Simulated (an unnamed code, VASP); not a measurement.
Two plane-wave programs on Ir

```
Ir
1.0
     2.64132    0.00000    0.00000
    -1.32066    2.28745    0.00000
     0.00000    0.00000    4.64078
Ir
2
Direct
  0.66667 0.33333 0.75000
  0.33333 0.66667 0.25000
```

Change from the starting cell: strain -0.040 along x and y, +0.040 along z, atoms carried along.

Alike in both runs: task single point; functional PBEsol; k mesh 18 × 18 × 12; occupations gaussian, width 0.15 eV; no spin polarisation.

|  | VASP | unnamed code |
| --- | --- | --- |
| version | VASP 6.6.1 | unnamed code |
| potentials or method | VASP PAW PBE potentials, release 64 (Ir) | scalar-relativistic, plane waves, PAW |
| plane-wave cutoff (eV) | 520 | 420 |
| valence electrons in the cell | 18 | 34 |

|  | VASP | unnamed code | unnamed code less VASP |
| --- | --- | --- | --- |
| gap on the k mesh at the Fermi level (eV) | none | none | - |
| pressure (GPa) | 6.3 | 5.3 | -1.04 |
| traceless stress, the component that is largest in VASP (GPa) | -22.17 | -22.06 | +0.117 |

VASP's potentials were made for PBE, not for PBEsol. A gap of «none» marks a metal or a gap that the smearing closes. The functional is the same, so the differences come from potentials, cutoffs and numerics. VASP's potentials hold 18 valence electrons a cell and the unnamed code's 34, so a difference there can come from the potentials and not from the codes.

Spin-orbit coupling is off throughout.

Run times:

- unnamed code: 6.7 s of wall time on 1 thread of an Arm Neoverse V1, started by `dft run input.yaml --threads 1 --pin off --max-ram 2560MiB --backend cpu --events-out ev --progress --plain --runs-dir out`.

Each time is that of a single run on a host shared with other jobs, which can slow it. A time includes anything else that the run computed. The unnamed code was a development build. These times show the scale of the cost.
